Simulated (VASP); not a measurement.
# TmHgCl (P4/mmm) in VASP: further runs, part 3 of 3

VASP 6.6.1.

**4. Relaxation of cell and atoms, PBE**

This run uses another cell than the first one, of 29.25 Å³/atom.

The input, INCAR:

```
PREC     = Accurate       # precision mode
ENCUT    = 500            # plane-wave cutoff, eV
EDIFF    = 1E-7           # SCF threshold, eV
ISMEAR   = 0              # smearing method
SIGMA    = 0.1            # smearing width, eV
LREAL    = False          # projectors in reciprocal space
LASPH    = True           # aspherical terms in the spheres
NELM     = 200            # most SCF steps
ALGO     = Normal         # electronic algorithm
ISIF     = 3              # what is computed and relaxed
LWAVE    = False          # write WAVECAR
LCHARG   = False          # write CHGCAR
GGA      = PE             # functional
IBRION   = 2              # ionic algorithm
NSW      = 100            # ionic steps
EDIFFG   = -0.01          # ionic threshold
GGA_COMPAT= False        
NELMIN   = 4            
LMAXMIX  = 6              # l up to which the mixer works
```

The input, KPOINTS:

```
Automatic mesh
0
Gamma
  12 12 8
```

The input, POSCAR:

```
TmHgCl
1.0
    3.6712241994      0.0000000000      0.0000000000
    0.0000000000      3.6712241994      0.0000000000
    0.0000000000      0.0000000000      6.5104323908
Tm Hg Cl
1 1 1
Direct
    0.0000000000      0.0000000000      0.0000000000
    0.5000000000      0.5000000000      0.5000000000
    0.5000000000      0.5000000000      0.0000000000
```

Potentials or basis: VASP PAW PBE potentials, release 64 (Tm_3, Hg, Cl), 4f in core.

On the command line:

```sh
cat potpaw_PBE.64/Tm_3/POTCAR potpaw_PBE.64/Hg/POTCAR potpaw_PBE.64/Cl/POTCAR > POTCAR
mpirun -np 1 vasp_std > vasp.out
```

OUTCAR:

```text
PREC = Accurate
   ENCUT = 500
   EDIFF = 1E-7
   ISMEAR = 0
   LREAL = False
   LASPH = True
   NELM = 200
   ISIF = 3
   GGA = PE
   IBRION = 2
   NSW = 100
   EDIFFG = -0.01
   NELMIN = 4

 ion  position               nearest neighbor table
   1  0.000  0.000  0.000-   3 2.60   3 2.60   3 2.60   3 2.60
   2  0.500  0.500  0.500-   3 3.26   3 3.26
   3  0.500  0.500  0.000-   1 2.60   1 2.60   1 2.60   1 2.60   2 3.26   2 3.26

  LATTYP: Found a simple tetragonal cell.
 ALAT       =     3.6712241994
 C/A-ratio  =     1.7733682383

  Lattice vectors:

 A1 = (   3.6712241994,   0.0000000000,   0.0000000000)
 A2 = (   0.0000000000,   3.6712241994,   0.0000000000)
 A3 = (   0.0000000000,   0.0000000000,   6.5104323908)

Analysis of symmetry for initial positions (statically):
=====================================================================
 Subroutine PRICEL returns:
 Original cell was already a primitive cell.

 Routine SETGRP: Setting up the symmetry group for a
 simple tetragonal supercell.

 Subroutine GETGRP returns: Found 16 space group operations
 (whereof 16 operations were pure point group operations)
 out of a pool of 16 trial point group operations.

The static configuration has the point symmetry D_4h.

Analysis of symmetry for dynamics (positions and initial velocities):
=====================================================================
 Subroutine PRICEL returns:
 Original cell was already a primitive cell.

 Routine SETGRP: Setting up the symmetry group for a
 simple tetragonal supercell.

 Subroutine GETGRP returns: Found 16 space group operations
 (whereof 16 operations were pure point group operations)
 out of a pool of 16 trial point group operations.

The dynamic configuration has the point symmetry D_4h.

 Subroutine INISYM returns: Found 16 space group operations
 (whereof 16 operations are pure point group operations),
[... 125 lines left out ...]
   AEXX    =    0.0000 exact exchange contribution
   IVDW    =     0    specifies the selected vdW correction
   LEPSILON=     F    determine dielectric tensor
   LRPA    =     F    only Hartree local field effects (RPA)
 conjugate gradient relaxation of ions
 non-spin polarized calculation
 Gauss-broadening in eV      SIGMA  =   0.10
  energy-cutoff  :      500.00
  volume of cell :       87.75
 maximum number of plane-waves:      2264
 NGX is ok and might be reduce to    28
   NGX = 13   NGY = 13   NGZ = 23

--------------------------------------- Ionic step        1  -------------------------------------------

 number of electron      27.9999997 magnetization

 Free energy of the ion-electron system (eV)
  ---------------------------------------------------
  ext. energy  EPLUGINS =         0.00000000
  ---------------------------------------------------
  free energy    TOTEN  =        -7.77298030 eV

  energy without entropy =       -7.76317017  energy(sigma->0) =       -7.76807524

------------------------ aborting loop because EDIFF is reached ----------------------------------------

  FORCE on cell =-STRESS in cart. coord.  units (eV):
  Direction    XX          YY          ZZ          XY          YZ          ZX
  --------------------------------------------------------------------------------------
  -------------------------------------------------------------------------------------
  Total        0.4017541      0.4017541     -0.6704908      0.0000000      0.0000000      0.0000000
  in kB        7.3356605      7.3356605    -12.2425469      0.0000000      0.0000000      0.0000000
  external PRESSURE =       0.8095914 kB  Pullay stress =       0.0000000 kB
[... 135 lines left out ...]
--------------------------------------- Ionic step        5  -------------------------------------------

 number of electron      27.9999996 magnetization

 Free energy of the ion-electron system (eV)
  ---------------------------------------------------
  ext. energy  EPLUGINS =         0.00000000
  ---------------------------------------------------
  free energy    TOTEN  =        -7.78513835 eV

  energy without entropy =       -7.77484506  energy(sigma->0) =       -7.77999171

 E-fermi :   3.2485     XC(G=0):  -9.2343

 val. band max:        3.2436056335   @ k =   0.5000   0.3333   0.2500
 cond. band min:       3.2540997217   @ k =   0.1667   0.0833   0.2500
 fundamental gap:      0.0104940882
 Fermi energy:         3.2485203745

 k-point     1 :       0.0000    0.0000    0.0000
  band No.  band energies     occupation
      1     -23.8339      2.00000
      2     -23.8219      2.00000
      3     -23.8219      2.00000
      4     -16.0117      2.00000
      5      -3.8777      2.00000
      6      -3.3693      2.00000
[... 481 lines left out ...]
      5      -4.8043      2.00000
      6      -4.2145      2.00000
[... 10 lines left out ...]
     17       5.5772      0.00000
     18       5.8817      0.00000

 [... further k-points ...]

------------------------ aborting loop because EDIFF is reached ----------------------------------------

  FORCE on cell =-STRESS in cart. coord.  units (eV):
  Direction    XX          YY          ZZ          XY          YZ          ZX
  --------------------------------------------------------------------------------------
  -------------------------------------------------------------------------------------
  Total       -0.0262304     -0.0262304      0.0034678      0.0000000      0.0000000      0.0000000
  in kB       -0.4884816     -0.4884816      0.0645794      0.0000000      0.0000000      0.0000000
  external PRESSURE =      -0.3041279 kB  Pullay stress =       0.0000000 kB
[... 18 lines left out ...]
  FREE ENERGIE OF THE ION-ELECTRON SYSTEM (eV)
  ---------------------------------------------------
  free  energy   TOTEN  =        -7.7851383539 eV

  energy  without entropy=       -7.7748450634  energy(sigma->0) =       -7.77999171

 reached required accuracy - stopping structural energy minimisation
```

Run time: 6.1 min. Hardware: 1 thread of AMD EPYC 9R45 (Zen 5), shared host; peak memory 0.36 GiB.

What came out:

| Item | Value |
| --- | --- |
| Free energy | -7.7851 eV |
| Relaxed volume | 28.68 Å³/atom |
| Relaxed cell | a = 3.691 Å, b = 3.691 Å, c = 6.316 Å, α = 90.00°, β = 90.00°, γ = 90.00° |
| Space group after relaxing (to 0.1 Å) | P4/mmm (No. 123) |
| Energy gained by relaxing | 4.1 meV/atom |
| Ionic steps | 5 |
| Pressure after relaxing | 0.0 GPa |
| Band gap on the k mesh | zero (bands 14 and 15 overlap by 2.10 eV) |

The path:
| step | energy change (eV) | largest force (eV/Å) | pressure (GPa) | volume (Å³) |
| --- | --- | --- | --- | --- |
| 1 | 0.0000 | 0.0000 | 0.08 | 87.75 |
| 2 | -0.0078 | 0.0000 | -0.38 | 87.93 |
| 3 | -0.0085 | 0.0000 | -0.55 | 87.99 |
| 4 | -0.0117 | 0.0000 | -0.21 | 86.70 |
| 5 | -0.0122 | 0.0000 | -0.03 | 86.03 |

Final structure:
```xyz
3
Lattice="3.6906 0.0000 0.0000 0.0000 3.6906 0.0000 0.0000 0.0000 6.3164" Properties=species:S:1:pos:R:3 pbc="T T T"
Tm    0.0000    0.0000    6.3164
Hg    1.8453    1.8453    3.1582
Cl    1.8453    1.8453    6.3164
```

Levels at points of the mesh, in eV from the Fermi level:
| k point | band 10 | band 11 | band 12 | band 13 | band 14 | band 15 | band 16 | band 17 | band 18 |
| --- | --- | --- | --- | --- | --- | --- | --- | --- | --- |
| (0.00, 0.00, 0.00) | -6.26 | -6.26 | -6.04 | -5.39 | -2.28 | 0.74 | 0.82 | 1.69 | 1.81 |
| (0.50, 0.00, 0.00) | -6.24 | -6.21 | -6.21 | -3.18 | -1.12 | 1.60 | 2.40 | 2.45 | 2.49 |
| (0.50, 0.50, 0.00) | -6.49 | -6.29 | -5.86 | -1.43 | -0.33 | -0.33 | 1.12 | 1.73 | 1.73 |
| (0.00, 0.00, 0.50) | -6.13 | -6.13 | -6.04 | -3.70 | -2.29 | -1.56 | 0.82 | 1.18 | 1.60 |
| (0.50, 0.00, 0.50) | -6.21 | -6.19 | -5.67 | -2.26 | -0.70 | 0.85 | 1.62 | 2.11 | 2.43 |
| (0.50, 0.50, 0.50) | -6.34 | -5.86 | -5.43 | -1.03 | -1.03 | -0.71 | 1.32 | 2.29 | 3.19 |

Caveat: spin-orbit coupling is left out, which moves the levels of the heavy elements; the 4f electrons are frozen in the core, so they carry no moment and show no levels; the run has no spin polarisation.

**5. Overview**

| task | cell | smearing | gap on the mesh (eV) | pressure (GPa) |
| --- | --- | --- | --- | --- |
| single point | a = 3.680, b = 3.680, c = 6.318 Å, 3 atoms | gaussian 0.1 eV | none | 0.2 |
| single point | a = 3.680, b = 3.680, c = 6.318 Å, 3 atoms | methfessel-paxton 0.1 eV | none | 0.2 |
| relaxation of cell and atoms | relaxed from a = 3.671, b = 3.671, c = 6.510 Å, 3 atoms | gaussian 0.1 eV | none | 0.0 |

Alike in all rows: level PBE; potentials or basis VASP PAW PBE potentials, release 64 (Tm_3, Hg, Cl), 4f in core; no spin polarisation; k mesh 12 × 12 × 8; cutoff (eV) 500.

Caveats: spin-orbit coupling is left out, which moves the levels of the heavy elements; the 4f electrons are frozen in the core, so they carry no moment and show no levels; the run has no spin polarisation.

Total energies depend on the potentials used, so only differences within one code and one set of settings carry meaning.
